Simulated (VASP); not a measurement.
Crystal: Ir2Ru.

```
CELL_PARAMETERS angstrom
2.76508 0.00000 0.00000
-1.38254 2.39463 0.00000
0.00000 0.00000 12.98209
ATOMIC_POSITIONS crystal
Ru 0.33333 0.66667 0.25000
Ru 0.66667 0.33333 0.75000
Ir 0.33333 0.66667 0.91415
Ir 0.33333 0.66667 0.58585
Ir 0.66667 0.33333 0.08585
Ir 0.66667 0.33333 0.41415
```

* Program: VASP 6.6.1
* Task: relaxation of cell and atoms
* Functional: PBE
* Potentials or basis: VASP PAW PBE potentials, release 64 (Ru_pv, Ir)
* Cutoff: 600 eV
* k mesh: 18 × 18 × 4
* Occupations: gaussian, width 0.1 eV
* Spin: no spin polarisation

At the start: pressure -0.4 GPa; volume 14.33 Å³/atom.

Question: Where does the relaxation end?

Answer: Over 6 steps the energy falls by 5.5 meV/atom and the volume is 14.29 Å³/atom (-0.2 %); space group P6_3/mmc (No. 194, to 0.1 Å) before and after.

The path:
```
step  energy change (eV)  largest force (eV/Å)  pressure (GPa)  volume (Å³)
   1              0.0000                0.0063           -0.44        85.96
   2             -0.0191                0.0625            1.21        85.43
   3             -0.0325                0.0384            0.41        85.65
   4             -0.0316                0.0066           -1.20        86.06
   5             -0.0327                0.0300           -0.08        85.77
   6             -0.0328                0.0043            0.02        85.75
```

Final structure:
```
Ru Ir
1.0
     2.74262    0.00000    0.00000
    -1.37131    2.37518    0.00000
     0.00000    0.00000   13.16354
Ru Ir
2 4
Direct
  0.33333 0.66667 0.25000
  0.66667 0.33333 0.75000
  0.33333 0.66667 0.91402
  0.33333 0.66667 0.58598
  0.66667 0.33333 0.08598
  0.66667 0.33333 0.41402
```

Caveat: the highest band is partly filled, so the run has too few bands.

Time and hardware: the PBE cell relaxation behind this (6 atoms in its input) took 74 min on one MPI rank of Intel Xeon 8259CL. Launch command: `mpirun -np 1 vasp_std > vasp.out`. The host was shared with other jobs, which can slow a run.
